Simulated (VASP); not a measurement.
Crystal: VSi16.

```
V Si
1.0
     0.00000    5.43700    5.43700
     5.43700    0.00000    5.43700
     5.43700    5.43700    0.00000
V Si
1 16
Direct
  0.25000 0.25000 0.25000
  0.00000 0.00000 0.00000
  0.99828 0.99828 0.50172
  0.99828 0.50172 0.99828
  0.99828 0.50172 0.50172
  0.50172 0.99828 0.99828
  0.50172 0.99828 0.50172
  0.50172 0.50172 0.99828
  0.50000 0.50000 0.50000
  0.12023 0.12023 0.12023
  0.12023 0.12023 0.63930
  0.12023 0.63930 0.12023
  0.12805 0.62398 0.62398
  0.63930 0.12023 0.12023
  0.62398 0.12805 0.62398
  0.62398 0.62398 0.12805
  0.62398 0.62398 0.62398
```

Base run:

| Property | Result |
| --- | --- |
| Program | VASP 6.6.1 |
| Functional | PBEsol |
| Potentials or basis | VASP PAW PBE potentials, release 64 (V_sv, Si) |
| Cutoff | 520 eV |
| k mesh | 3 × 3 × 3 |
| Occupations | gaussian, width 0.05 eV |
| Spin | collinear spin, ferromagnetic start |
| Starting moments | [1.25, 0.0, 0.0, 0.0, 0.0, 0.0, 0.0, 0.0, 0.0, 0.0, 0.0, 0.0, 0.0, 0.0, 0.0, 0.0, 0.0] μB |
| Fixed moment | 1.25 μB |
| Hubbard terms | V d U = 3.0 eV |

Its results: pressure 1.1 GPa; site moments V +1.77; Si +0.02, +0.00, -0.00, -0.03, -0.01 (each value once) μB; largest force 0.525 eV/Å.

Problem. The run is repeated on the same cell with these changes: fixed moment from 1.25 μB to 5 μB; moments at the start from [1.25, 0.0, 0.0, 0.0, 0.0, 0.0, 0.0, 0.0 to [2.83, 0.05, 0.03, 0.03, 0.03, 0.03, 0.0. What comes out?

Solution. Pressure 2.0 GPa; site moments V +2.73; Si +0.03, +0.02, +0.01 (each value once) μB; largest force 0.118 eV/Å.

Caveats: the PAW data sets were made with another functional, which shifts forces and pressure a little; the total moment is fixed, so each spin has its own Fermi level and the state may be an excited one; the U is typed as a test and isn't derived for this compound; the moment is held away from its start (at least some runs).

Cost: of two timed runs behind this (PBEsol+U single point; inputs of 17 atoms), the shorter needed 3.3 min of wall time and the longer 3.8 min, on one MPI rank of Intel Xeon 6975P-C (Granite Rapids). Launch command: `mpirun -np 1 vasp_std > vasp.out`. The hosts were shared with other jobs.
